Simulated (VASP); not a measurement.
# MoS2 (R3m) in VASP: single point with PBE

Aim: the single point of MoS2 with PBE.

All numbers are computed with VASP 6.6.1; they aren't measurements. Logs are shortened: lines on timing, memory, paths and dates and some standing lists are left out, and cuts for length are marked.

## Step 1: The cell of the first run

The structure is trigonal, space group R3m (No. 160). Conventional cell: a = 3.185 Å, b = 3.185 Å, c = 22.315 Å, α = 90.00°, β = 90.00°, γ = 120.00°. Mo (site symmetry 3m) has 6 S at 2.41 Å and 6 Mo at 3.19 Å within 3.2 Å. Within 3.2 Å of S (site symmetry 3m) lie 3 Mo at 2.41 Å and 7 S at 3.13 to 3.19 Å. S (site symmetry 3m) has 3 Mo at 2.41 Å and 7 S at 3.13 to 3.19 Å within 3.2 Å.

## Step 2: Single point, PBE

Contents of INCAR:

```
SYSTEM = MoS2
PREC     = Accurate       ! precision mode
ENCUT    = 520            ! plane-wave cutoff, eV
EDIFF    = 1E-6           ! SCF threshold, eV
ISMEAR   = 0              ! smearing method
SIGMA    = 0.01           ! smearing width, eV
LREAL    = Auto         
LASPH    = .TRUE.         ! aspherical terms in the spheres
NELM     = 80             ! most SCF steps
ALGO     = Normal         ! electronic algorithm
ISIF     = 2              ! what is computed and relaxed
LWAVE    = .FALSE.        ! write WAVECAR
LCHARG   = .TRUE.         ! write CHGCAR
GGA      = PE             ! functional
LELF     = .TRUE.         ! ELF
LVHAR    = .TRUE.       
NBANDS   = 194            ! bands
LUSENCCL = .FALSE.
```

Contents of KPOINTS:

```
Automatic mesh
0
Gamma
  2 2 2
  0.5 0.5 0.5
```

Contents of POSCAR:

```
MoS2
1.0
    1.5925883332      6.4363691201      7.4383206521
   -6.3703533327     -1.8389626057      7.4383206521
    4.7777649996     -4.5974065144      7.4383206521
Mo S
13 26
Direct
    0.0767008150      0.6920854304      0.2305469689
    0.9997777381      0.9997777381      0.9997777381
    0.1536238919      0.3843931227      0.4613161996
    0.3074700458      0.7690085073      0.9228546612
    0.3843931227      0.4613161996      0.1536238919
    0.5382392766      0.8459315843      0.6151623535
    0.7690085073      0.9228546612      0.3074700458
    0.2305469689      0.0767008150      0.6920854304
    0.4613161996      0.1536238919      0.3843931227
    0.6151623535      0.5382392766      0.8459315843
    0.6920854304      0.2305469689      0.0767008150
    0.8459315843      0.6151623535      0.5382392766
    0.9228546612      0.3074700458      0.7690085073
    0.4800562805      0.0954408959      0.6339024344
    0.4031332036      0.4031332036      0.4031332036
    0.5569793574      0.7877485882      0.8646716651
    0.7108255113      0.1723639728      0.3262101267
    0.7877485882      0.8646716651      0.5569793574
    0.9415947421      0.2492870498      0.0185178190
    0.1723639728      0.3262101267      0.7108255113
    0.6339024344      0.4800562805      0.0954408959
    0.8646716651      0.5569793574      0.7877485882
    0.0185178190      0.9415947421      0.2492870498
    0.0954408959      0.6339024344      0.4800562805
    0.2492870498      0.0185178190      0.9415947421
    0.3262101267      0.7108255113      0.1723639728
    0.3400131351      0.9553977505      0.4938592890
    0.2630900582      0.2630900582      0.2630900582
    0.4169362120      0.6477054428      0.7246285197
    0.5707823659      0.0323208274      0.1861669813
    0.6477054428      0.7246285197      0.4169362120
    0.8015515967      0.1092439044      0.8784746736
    0.0323208274      0.1861669813      0.5707823659
    0.4938592890      0.3400131351      0.9553977505
    0.7246285197      0.4169362120      0.6477054428
    0.8784746736      0.8015515967      0.1092439044
    0.9553977505      0.4938592890      0.3400131351
    0.1092439044      0.8784746736      0.8015515967
    0.1861669813      0.5707823659      0.0323208274
```

Potentials or basis: VASP PAW PBE potentials, release 64 (Mo_sv, S).

Command:

```console
> cat potpaw_PBE.64/Mo_sv/POTCAR potpaw_PBE.64/S/POTCAR > POTCAR
> mpirun -np 1 vasp_std > vasp.out
```

OUTCAR:

```text
SYSTEM = MoS2
   PREC = Accurate
   ENCUT = 520
   EDIFF = 1E-6
   ISMEAR = 0
   LREAL = Auto
   LASPH = .TRUE.
   NELM = 80
   ISIF = 2
   GGA = PE

 ion  position               nearest neighbor table
   1  0.077  0.692  0.231-  37 2.41  36 2.41  39 2.41  24 2.41  26 2.41  23 2.41   3 3.19  12 3.19
                             7 3.19   2 3.19   4 3.19   5 3.19
   2  1.000  1.000  1.000-  32 2.41  38 2.41  36 2.41  19 2.41  25 2.41  23 2.41   4 3.19  11 3.19
                             1 3.19  13 3.19   7 3.19   8 3.19
   3  0.154  0.384  0.461-  37 2.41  28 2.41  33 2.41  24 2.41  15 2.41  20 2.41  12 3.19   1 3.19
                            13 3.19   9 3.19   5 3.19   8 3.19
   4  0.307  0.769  0.923-  39 2.41  38 2.41  29 2.41  16 2.41  26 2.41  25 2.41  10 3.19   5 3.19
                             2 3.19   8 3.19   1 3.19   6 3.19
   5  0.384  0.461  0.154-  39 2.41  34 2.41  28 2.41  26 2.41  21 2.41  15 2.41  11 3.19   4 3.19
                            10 3.19   9 3.19   3 3.19   1 3.19
   6  0.538  0.846  0.615-  27 2.41  31 2.41  29 2.41  18 2.41  16 2.41  14 2.41   8 3.19   9 3.19
                             7 3.19  12 3.19  10 3.19   4 3.19
   7  0.769  0.923  0.307-  30 2.41  36 2.41  31 2.41  18 2.41  17 2.41  23 2.41   9 3.19   6 3.19
                             1 3.19  11 3.19   2 3.19  12 3.19
   8  0.231  0.077  0.692-  27 2.41  38 2.41  33 2.41  14 2.41  20 2.41  25 2.41   6 3.19   9 3.19
                            13 3.19   4 3.19   2 3.19   3 3.19
   9  0.461  0.154  0.384-  28 2.41  30 2.41  27 2.41  15 2.41  17 2.41  14 2.41   7 3.19   6 3.19
[... 33 lines left out ...]
  38  0.109  0.878  0.802-   4 2.41   2 2.41   8 2.41
  39  0.186  0.571  0.032-   4 2.41   5 2.41   1 2.41

  LATTYP: Found a trigonal (rhomboedric) cell.
 ALAT       =     9.9645270421
 COS(alpha) =     0.3358486993

  Lattice vectors:

 A1 = (   1.5925883332,   6.4363691201,   7.4383206521)
 A2 = (  -6.3703533327,  -1.8389626057,   7.4383206521)
 A3 = (   4.7777649996,  -4.5974065144,   7.4383206521)

Analysis of symmetry for initial positions (statically):
=====================================================================
 Subroutine PRICEL returns following result:

  LATTYP: Found a trigonal (rhomboedric) cell.
 ALAT       =     7.6622710464
 COS(alpha) =     0.9135983504

  Lattice vectors:

 A1 = (   1.5925883342,   0.9194813012,   7.4383206521)
 A2 = (  -1.5925883324,   0.9194813015,   7.4383206521)
 A3 = (   0.0000000004,  -1.8389626063,   7.4383206521)

  13 primitive cells build up your supercell.

 Routine SETGRP: Setting up the symmetry group for a
 trigonal (rhombohedral) supercell.

 Subroutine GETGRP returns: Found  3 space group operations
 (whereof  3 operations were pure point group operations)
 out of a pool of 12 trial point group operations.

The static configuration has the point symmetry C_3 .

Analysis of symmetry for dynamics (positions and initial velocities):
=====================================================================
 Subroutine PRICEL returns following result:

  LATTYP: Found a trigonal (rhomboedric) cell.
 ALAT       =     7.6622710464
 COS(alpha) =     0.9135983504

  Lattice vectors:

 A1 = (   1.5925883342,   0.9194813012,   7.4383206521)
 A2 = (  -1.5925883324,   0.9194813015,   7.4383206521)
 A3 = (   0.0000000004,  -1.8389626063,   7.4383206521)

  13 primitive cells build up your supercell.

 Routine SETGRP: Setting up the symmetry group for a
 trigonal (rhombohedral) supercell.

 Subroutine GETGRP returns: Found  3 space group operations
 (whereof  3 operations were pure point group operations)
 out of a pool of 12 trial point group operations.

The dynamic configuration has the point symmetry C_3 .

 Subroutine INISYM returns: Found  3 space group operations
 (whereof  3 operations are pure point group operations),
 and found    13 'primitive' translations

----------------------------------------------------------------------------------------

                                     Primitive cell

  volume of cell :      65.3541

  direct lattice vectors                    reciprocal lattice vectors
     1.592588334  0.919481301  7.438320652     0.313954328  0.181261616  0.044812983
    -1.592588332  0.919481302  7.438320652    -0.313954328  0.181261616  0.044812983
     0.000000000 -1.838962606  7.438320652    -0.000000000 -0.362523232  0.044812982

  length of vectors
     7.662271046  7.662271046  7.662271047     0.365282489  0.365282489  0.365282489

  position of ions in fractional coordinates (direct lattice)
     0.999777738  0.999777738  0.999777738
     0.403133203  0.403133204  0.403133203
     0.263090058  0.263090060  0.263090057

  ion indices of the primitive-cell ions
   primitive index   ion index
                 1           1
                 2          24
                 3          37

----------------------------------------------------------------------------------------

 KPOINTS: Automatic mesh

Automatic generation of k-mesh.
 Grid dimensions read from file:
 generate k-points for:    2    2    2

 Generating k-lattice:

  Cartesian coordinates                     Fractional coordinates (reciprocal lattice)
     0.012075166  0.048801204  0.022406491     0.500000000  0.000000000  0.000000000
    -0.048300666 -0.013943201  0.022406491     0.000000000  0.500000000 -0.000000000
     0.036225499 -0.034858003  0.022406491    -0.000000000 -0.000000000  0.500000000

  Length of vectors
     0.055040149  0.055040149  0.055040149

  Shift w.r.t. Gamma in fractional coordinates (k-lattice)
     0.500000000  0.500000000  0.500000000

 Subroutine IBZKPT returns following result:
 ===========================================

 Found      2 irreducible k-points:

 Following reciprocal coordinates:
            Coordinates               Weight
  0.250000  0.250000  0.250000      2.000000
 -0.250000  0.250000  0.250000      6.000000
   k-points           NKPTS =      2   k-points in BZ     NKDIM =      2   number of bands    NBANDS=    194
   number of dos      NEDOS =    301   number of ions     NIONS =     39
   total plane-waves  NPLWV = 512000
   dimension x,y,z NGX =    80 NGY =   80 NGZ =   80
   dimension x,y,z NGXF=   160 NGYF=  160 NGZF=  160
   ions per type =              13  26
   NGX,Y,Z   is equivalent  to a cutoff of  13.35, 13.35, 13.35 a.u.
   NGXF,Y,Z  is equivalent  to a cutoff of  26.69, 26.69, 26.69 a.u.
 SYSTEM =  MoS2
   PREC   = accura    normal or accurate (medium, high low for compatibility)
   ISTART =      0    job   : 0-new  1-cont  2-samecut
   ICHARG =      2    charge: 1-file 2-atom 10-const
   ISPIN  =      1    spin polarized calculation?
   LNONCOLLINEAR =      F non collinear calculations
   LSORBIT =      F    spin-orbit coupling
   LASPH  =      T    aspherical Exc in radial PAW
   ENCUT  =  520.0 eV  38.22 Ry    6.18 a.u.  18.53 18.53 18.53*2*pi/ulx,y,z
   NELM   =     80;   NELMIN=  2; NELMDL= -5     # of ELM steps
   EDIFF  = 0.1E-05   stopping-criterion for ELM
   LREAL  =      T    real-space projection
   EDIFFG = 0.1E-04   stopping-criterion for IOM
   NSW    =      0    number of steps for IOM
   IBRION =     -1    ionic relax: 0-MD 1-quasi-New 2-CG
   NFREE  =      0    steps in history (QN), initial steepest desc. (CG)
   ISIF   =      2    stress and relaxation
   ISYM   =      2    0-nonsym 1-usesym 2-fastsym
   POTIM  = 0.5000    time-step for ionic-motion
   TEBEG  =    0.0;   TEEND  =   0.0 temperature during run
   PSTRESS=    0.0 pullay stress
   NELECT =     338.0000    total number of electrons
   NUPDOWN=      -1.0000    fix difference up-down
   EMIN   =  10.00;   EMAX   =-10.00  energy-range for DOS
   EFERMI =   0.00;   METHOD = LEGACY
   ISMEAR =     0;   SIGMA  =   0.01  broadening in eV -4-tet -1-fermi 0-gaus
   EFERMI_NEDOS =   21; number of points for ismear=-14 and -15
   IALGO  =     38    algorithm
   IMIX   =      4    mixing-type and parameters
     AMIX     =   0.40;   BMIX     =  1.00
     AMIX_MAG =   1.60;   BMIX_MAG =  1.00
  volume/ion in A,a.u.               =      21.78       147.01
  Fermi-wavevector in a.u.,A,eV,Ry     =   1.204042  2.275310 19.724610  1.449718
  Thomas-Fermi vector in A             =   2.339779
   LORBIT       =      0    0 simple, 1 ext, 2 COOP (PROOUT), +10 PAW based schemes
   GGA     = PE    functional components
   LHFCALC =     F    Hartree Fock is set to
   AEXX    =    0.0000 exact exchange contribution
   IVDW    =     0    specifies the selected vdW correction
   LEPSILON=     F    determine dielectric tensor
   LRPA    =     F    only Hartree local field effects (RPA)
 non-spin polarized calculation
 Gauss-broadening in eV      SIGMA  =   0.01
  energy-cutoff  :      520.00
  volume of cell :      849.60
 maximum number of plane-waves:     22888
 NGX is ok and might be reduce to    80

 number of electron     338.0000002 magnetization

 Free energy of the ion-electron system (eV)
  ---------------------------------------------------
  ext. energy  EPLUGINS =         0.00000000
  ---------------------------------------------------
  free energy    TOTEN  =      -284.17799832 eV

  energy without entropy =     -284.17799832  energy(sigma->0) =     -284.17799832

 E-fermi :   4.6603     XC(G=0):  -9.4071

 val. band max:        4.5717361160   @ k =   0.2500   0.2500   0.2500
 cond. band min:       6.4244724149   @ k =  -0.2500   0.2500   0.2500
 fundamental gap:      1.8527362989
 Fermi energy:         4.6602525532

 k-point     1 :       0.2500    0.2500    0.2500
  band No.  band energies     occupation
      1     -56.3355      2.00000
      2     -56.3138      2.00000
      3     -56.3138      2.00000
      4     -56.3138      2.00000
      5     -56.3138      2.00000
      6     -56.3138      2.00000
[... 173 lines left out ...]
    180       6.7160      0.00000
    181       6.7160      0.00000

 k-point     2 :      -0.2500    0.2500    0.2500
  band No.  band energies     occupation
      1     -56.3289      2.00000
      2     -56.3289      2.00000
      3     -56.3181      2.00000
      4     -56.3181      2.00000
      5     -56.3045      2.00000
      6     -56.3045      2.00000
[... 173 lines left out ...]
    180       6.7724      0.00000
    181       6.8737      0.00000
 [bands above 181 left out]

------------------------ aborting loop because EDIFF is reached ----------------------------------------

  FORCE on cell =-STRESS in cart. coord.  units (eV):
  Direction    XX          YY          ZZ          XY          YZ          ZX
  --------------------------------------------------------------------------------------
  -------------------------------------------------------------------------------------
  Total       -0.5607668     -0.5607668     -0.8439633     -0.0000000      0.0000000     -0.0000000
  in kB       -1.0574916     -1.0574916     -1.5915423     -0.0000000      0.0000000     -0.0000000
  external PRESSURE =      -1.2355085 kB  Pullay stress =       0.0000000 kB

 VOLUME and BASIS-vectors are now :
 -----------------------------------------------------------------------------
  energy-cutoff  :      520.00
  volume of cell :      849.60
      direct lattice vectors                 reciprocal lattice vectors
     1.592588333  6.436369120  7.438320652     0.024150333  0.097602409  0.044812983
    -6.370353333 -1.838962606  7.438320652    -0.096601332 -0.027886402  0.044812983
     4.777765000 -4.597406514  7.438320652     0.072450999 -0.069716006  0.044812983

 POSITION                                       TOTAL-FORCE (eV/Angst)
 -----------------------------------------------------------------------------------
     -3.18518     -1.83896      7.43336         0.000000     -0.000000      0.000277
      0.00000      0.00000     22.31000         0.000000     -0.000000      0.000277
     -0.00000     -1.83896      7.43336         0.000000     -0.000000      0.000277
      0.00000     -3.67793     14.87168         0.000000     -0.000000      0.000277
     -1.59259      0.91948      7.43336         0.000000     -0.000000      0.000277
     -1.59259     -0.91948     14.87168         0.000000     -0.000000      0.000277
[... 31 lines left out ...]
     -1.59259     -4.59741     13.30917         0.000000      0.000000      0.012107
     -3.18518      0.00000      5.87084         0.000000      0.000000      0.012107
 -----------------------------------------------------------------------------------
    total drift:                               -0.000000     -0.000000     -0.010306

  FREE ENERGIE OF THE ION-ELECTRON SYSTEM (eV)
  ---------------------------------------------------
  free  energy   TOTEN  =      -284.1779983203 eV

  energy  without entropy=     -284.1779983203  energy(sigma->0) =     -284.17799832
```

It took 2.1 min on 1 × NVIDIA H100 80GB with 1 thread of AMD EPYC 7R13 (Zen 3), shared host; peak memory 1.9 GiB.

What came out:

* Free energy: -284.1780 eV
* Pressure: -0.1 GPa
* Largest force: 0.012 eV/Å
* Band gap on the k mesh: 1.85 eV

Forces on the atoms (eV/Å):
```
Mo   0.000  0.000  0.000
Mo   0.000  0.000  0.000
Mo   0.000  0.000  0.000
Mo   0.000  0.000  0.000
Mo   0.000  0.000  0.000
Mo   0.000  0.000  0.000
Mo   0.000  0.000  0.000
Mo   0.000  0.000  0.000
Mo   0.000  0.000  0.000
Mo   0.000  0.000  0.000
Mo   0.000  0.000  0.000
Mo   0.000  0.000  0.000
Mo   0.000  0.000  0.000
S    0.000  0.000 -0.012
S    0.000  0.000 -0.012
S    0.000  0.000 -0.012
S    0.000  0.000 -0.012
S    0.000  0.000 -0.012
S    0.000  0.000 -0.012
S    0.000  0.000 -0.012
S    0.000  0.000 -0.012
S    0.000  0.000 -0.012
S    0.000  0.000 -0.012
S    0.000  0.000 -0.012
S    0.000  0.000 -0.012
S    0.000  0.000 -0.012
S    0.000  0.000  0.012
S    0.000  0.000  0.012
S    0.000  0.000  0.012
S    0.000  0.000  0.012
S    0.000  0.000  0.012
S    0.000  0.000  0.012
S    0.000  0.000  0.012
S    0.000  0.000  0.012
S    0.000  0.000  0.012
S    0.000  0.000  0.012
S    0.000  0.000  0.012
S    0.000  0.000  0.012
S    0.000  0.000  0.012
```

Caveat: a shifted mesh leaves out Γ, where band edges can lie. A k mesh can miss the band edges.
